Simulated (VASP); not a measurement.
Runs of VASP 6.6.1 on Zn. The structure is that of space group Fm-3m (No. 225), or close to it. The cells are those of the table. 

```tsv
cell	gap on the mesh (eV)	pressure (GPa)
a = 2.821, b = 2.821, c = 2.862 Å, angles 59.5, 59.5, 61.0°, 1 atom	none	-7.7
a = 2.821, b = 2.821, c = 2.779 Å, angles 60.5, 60.5, 59.0°, 1 atom	none	-6.3
a = 2.780, b = 2.780, c = 2.695 Å, angles 61.0, 61.0, 58.0°, 1 atom	none	(a)
a = 2.695 Å, angles 60.0°, 1 atom	none	2.6
```

Alike in all rows: task single point; level PBEsol; potentials or basis VASP PAW PBE potentials, release 64 (Zn); no spin polarisation; k mesh 20 × 20 × 20; cutoff (eV) 500; smearing gaussian 0.15 eV.

**Question.** Fill in the values left out.

**Answer.** (a) -2.5.

Caveats: the PAW data sets were made with another functional, which shifts forces and pressure a little; the cell stands under tension (at least some runs).

A gap of «none» marks levels without a gap at the run's occupations.

Cost: 4 timed runs behind this (PBEsol single point) needed 28 to 61 s of wall time each, on one MPI rank of Intel Xeon 8481C. Launch command: `mpirun -np 1 vasp_std > vasp.out`. The hosts were shared, so the times are rough.
